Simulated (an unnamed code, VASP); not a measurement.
# One calculation of AgI, two programs

File POSCAR:

```
AgI
1.0
    0.0000000000      3.2885749257      3.2885749257
    3.2885749257      0.0000000000      3.2885749257
    3.2885749257      3.2885749257      0.0000000000
Ag I
1 1
Direct
    0.0000000000      0.0000000000      0.0000000000
    0.2500000000      0.2500000000      0.2500000000
```

Contents of INCAR.step1:

```
PREC     = Accurate       # precision mode
ENCUT    = 400            # plane-wave cutoff, eV
EDIFF    = 1E-5           # SCF threshold, eV
ISMEAR   = 0              # smearing method
SIGMA    = 0.01           # smearing width, eV
LREAL    = False          # projectors in reciprocal space
LASPH    = True           # aspherical terms in the spheres
NELM     = 120            # most SCF steps
ALGO     = Normal         # electronic algorithm
ISIF     = 2              # what is computed and relaxed
LWAVE    = True           # write WAVECAR
LCHARG   = False          # write CHGCAR
GGA      = PE             # functional
NBANDS   = 16             # bands
GGA_COMPAT= False
```

The input INCAR.step2:

```
PREC     = Accurate       # precision mode
ENCUT    = 400            # plane-wave cutoff, eV
EDIFF    = 1E-6           # SCF threshold, eV
ISMEAR   = 0              # smearing method
SIGMA    = 0.01           # smearing width, eV
LREAL    = False          # projectors in reciprocal space
LASPH    = True           # aspherical terms in the spheres
NELM     = 120            # most SCF steps
ALGO     = Normal         # electronic algorithm
ISIF     = 2              # what is computed and relaxed
LWAVE    = False          # write WAVECAR
LCHARG   = False          # write CHGCAR
GGA      = PE             # functional
LHFCALC  = True           # exact exchange
HFSCREEN = 0.2079         # screening, 1/A
PRECFOCK = Normal       
ISTART   = 1            
NBANDS   = 16             # bands
GGA_COMPAT= False
```

Contents of KPOINTS:

```
regular mesh
0
Gamma
  4 4 4
```

Input for the unnamed code:

```yaml
crystal:
  lattice:
    - [0.0, 3.2885749257, 3.2885749257]
    - [3.2885749257, 0.0, 3.2885749257]
    - [3.2885749257, 3.2885749257, 0.0]
  atoms:
    - { symbol: Ag, position: [0.0, 0.0, 0.0] }
    - { symbol: I, position: [0.25, 0.25, 0.25] }
kpoints:
  mp_grid: { grid: [4, 4, 4] }
  band_path:
    path:
      - [0.0, 0.0, 0.0]
      - [-0.5, -0.5, 0.0]
      - [-0.375, -0.375, 0.25]
      - [-0.375, 0.0, 0.375]
      - [0.0, 0.0, 0.5]
      - [-0.5, -0.25, 0.25]
    npoints: 1
hamiltonian:
  xc: hse06
scf:
  occupations: { method: fixed }
  n_extra_bands: 4
output:
  forces: true
  stress: true
  eigenvalues: true
```

Alike in both runs: task single point; functional HSE06; k mesh 4 × 4 × 4; no spin polarisation.

|  | VASP | unnamed code |
| --- | --- | --- |
| version | VASP 6.6.1 | unnamed code |
| potentials or method | VASP PAW PBE potentials, release 64 (Ag, I) | plane waves, PAW |
| plane-wave cutoff (eV) | 400 | 420 |
| occupations | gaussian, width 0.01 eV | fixed |
| valence electrons in the cell | 18 | 36 |

The unnamed code gave:

* gap on the k mesh at the Fermi level (eV): 2.51
* pressure (GPa): 0.6

Q: Estimate VASP's values.

A: gap on the k mesh at the Fermi level (eV): 2.48; pressure (GPa): 0.4.

VASP's potentials hold 18 valence electrons a cell and the unnamed code's 36, so a difference there can come from the potentials and not from the codes. The unnamed code's warnings: stress exchange threshold loose, stress scf threshold loose.

Spin-orbit coupling is off throughout.

Time and hardware:

- unnamed code: 34 s of wall time on 2 threads of an Arm Neoverse V1, started by `dft run input.yaml --threads 2 --pin off --max-ram 2211MiB --backend cpu --events-out ev --progress --plain --runs-dir out`.

Each time is that of a single run on a host shared with other jobs, which can slow it. A run may also have computed things that aren't shown. The unnamed code was a development build. These times show the scale of the cost.
